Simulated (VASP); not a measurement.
ZrS2: single point with LDA

ZrS2, a slab with vacuum:

```
S Zr
1.0
     6.30876    0.00000    0.00000
    -3.15438    5.46355    0.00000
     0.00000    0.00000   24.10000
S Zr
6 3
Direct
  0.66667 0.66667 0.57536
  0.33473 0.99868 0.57536
  0.00270 0.33446 0.57536
  0.33472 0.33222 0.69367
  0.00030 0.66656 0.69371
  0.66909 0.00103 0.69367
  0.33463 0.66661 0.63543
  0.00136 0.99985 0.63435
  0.66810 0.33335 0.63422
```

```yaml
Program: VASP 6.6.1
Task: single point
Functional: LDA
Potentials_or_basis: VASP PAW LDA potentials, release 64 (S, Zr_sv)
Cutoff: 400 eV
k_mesh: 6 × 6 × 1
Occupations: gaussian, width 0.04 eV
Spin: no spin polarisation
Dipole_correction: yes
Further_INCAR_settings: ALGO = Normal; EDIFF = 1e-06; NBANDS = 46; NELMDL = -8
```

| Item | Value |
| --- | --- |
| Largest force | 0.065 eV/Å |
| Band gap on the k mesh | 1.07 eV |

Forces in eV/Å, atoms in the order of the input:
```
S    0.021  0.001  0.038
S   -0.012  0.012  0.039
S   -0.009 -0.013  0.039
S    0.003  0.001  0.018
S   -0.002 -0.002  0.014
S   -0.002  0.002  0.018
Zr   0.003  0.000 -0.065
Zr  -0.002  0.004 -0.055
Zr  -0.001 -0.004 -0.047
```

Levels at points of the mesh, in eV from the valence-band top:
```tsv
k point	band 34	band 35	band 36	band 37	band 38	band 39
(0.00, 0.00, 0.00)	-0.89	0.00	0.00	1.58	1.58	2.29
(0.50, 0.00, 0.00)	-0.96	-0.47	-0.47	1.07	2.03	2.04
(0.00, 0.50, 0.00)	-0.96	-0.47	-0.47	1.07	2.04	2.04
(0.50, 0.50, 0.00)	-0.96	-0.47	-0.47	1.07	2.03	2.04
```

It took 38 min on 1 thread of Intel Xeon 8259CL, on a shared host, peak memory 0.64 GiB.
